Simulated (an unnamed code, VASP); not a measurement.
Ge in VASP and in the unnamed code

```
Ge
1.0
     0.00000    2.74877    3.02365
     2.74877    0.00000    3.02365
     2.74877    2.74877    0.00000
Ge
2
Direct
  0.50000 0.50000 0.50000
  0.75000 0.75000 0.75000
```

Alike in both runs: task single point; functional r2SCAN; k mesh 12 × 12 × 12; occupations gaussian, width 0.03 eV; no spin polarisation.

|  | VASP | unnamed code |
| --- | --- | --- |
| version | VASP 6.6.1 | unnamed code |
| potentials or method | VASP PAW PBE potentials, release 64 (Ge_d) | scalar-relativistic, plane waves, PAW |
| plane-wave cutoff (eV) | 520 | 500 |
| valence electrons in the cell | 28 | 28 |

The unnamed code gave:

| Quantity | Value |
| --- | --- |
| gap on the k mesh at the Fermi level (eV) | none |
| pressure (GPa) | 0.0 |
| traceless stress, the component that is largest in VASP (GPa) | -5.98 |

Problem. What did VASP give for the same quantities?

Solution. gap on the k mesh at the Fermi level (eV): none; pressure (GPa): 0.1; traceless stress, the component that is largest in VASP (GPa): -5.94.

VASP's potentials were made for PBE, not for r2SCAN. A gap of «none» marks a metal or a gap that the smearing closes.

Time and hardware:

|  | VASP | unnamed code |
| --- | --- | --- |
| wall time | not given | 28 s |
| run on | 1 core | 1 thread |
| processor | Intel Xeon Platinum 8259CL (Skylake/Cascade Lake) | Intel Xeon at 2.5 GHz (Skylake/Cascade Lake) |
| launch command | `mpirun -np 1 vasp_std > vasp.out` | `dft run input.yaml --threads 1 --pin off --max-ram 2560MiB --backend cpu --events-out ev --progress --plain --runs-dir out` |

Each run was timed once on a host shared with other jobs, which can slow it. A time includes anything else that the run computed. The unnamed code was a development build. These times show the scale of the cost.
